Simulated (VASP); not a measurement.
Runs of VASP 6.6.1 on CuI. Symmetry: F-43m, No. 216, cubic system. The conventional cell has a = 6.024 Å, b = 6.024 Å, c = 6.024 Å, α = 90.00°, β = 90.00°, γ = 90.00°. Within 3.4 Å of Cu (site symmetry -43m) lie 4 I at 2.61 Å. I (site symmetry -43m) has 4 Cu at 2.61 Å within 3.4 Å. 

```tsv
level	k mesh	smearing	grid for exact exchange (PRECFOCK)	share of exact exchange	screening parameter	gap on the mesh (eV)	pressure (GPa)
PBE	6 × 6 × 6	gaussian 0.01 eV	-	-	-	1.19	1.2
PBE-based screened hybrid with 40 % exact exchange	4 × 4 × 4	gaussian 0.01 eV	Normal	0.4	0.1 1/Å	(a)	1.4
PBE-based screened hybrid with 40 % exact exchange	4 × 4 × 4	gaussian 0.01 eV	Normal	0.4	0.2078 1/Å	3.50	1.6
HSE06	4 × 4 × 4	gaussian 0.01 eV	Normal	0.25	0.2079 1/Å	(c)	1.5
r2SCAN	6 × 6 × 6	gaussian 0.01 eV	-	-	-	(b)	0.0
PBE	5 × 5 × 5	gaussian 0.01 eV	-	-	-	1.19	1.2
PBE	6 × 6 × 6	methfessel-paxton 0.001 eV	-	-	-	1.19	1.2
```

Alike in all rows: task single point; potentials or basis VASP PAW PBE potentials, release 64 (Cu, I); no spin polarisation; cell as given; cutoff (eV) 520.

Q: Estimate the missing entries.

A: (a) 4.06; (b) 1.67; (c) 2.63.

Caveats: some runs use coarse meshes; spin-orbit coupling is left out, which moves the levels of the heavy elements; the PAW data sets were made with another functional, which shifts forces and pressure a little (at least some runs).

A k mesh can miss the band edges, and the runs leave out spin-orbit coupling on I.

Run times: 7 timed runs behind this (inputs of 2 atoms) took 12 s to 14 min of wall time each (median 62 s), on one MPI rank of Intel Xeon Platinum 8259CL (Skylake/Cascade Lake). Among them: PBE single point (3 runs), 12 to 18 s each; r2SCAN single point, 62 s; HSE06 single point, 7.9 min. Launch command: `mpirun -np 1 vasp_std > vasp.out`. The times give a sense of scale, and aren't a controlled comparison. The hosts were shared with other jobs, which can slow a run.
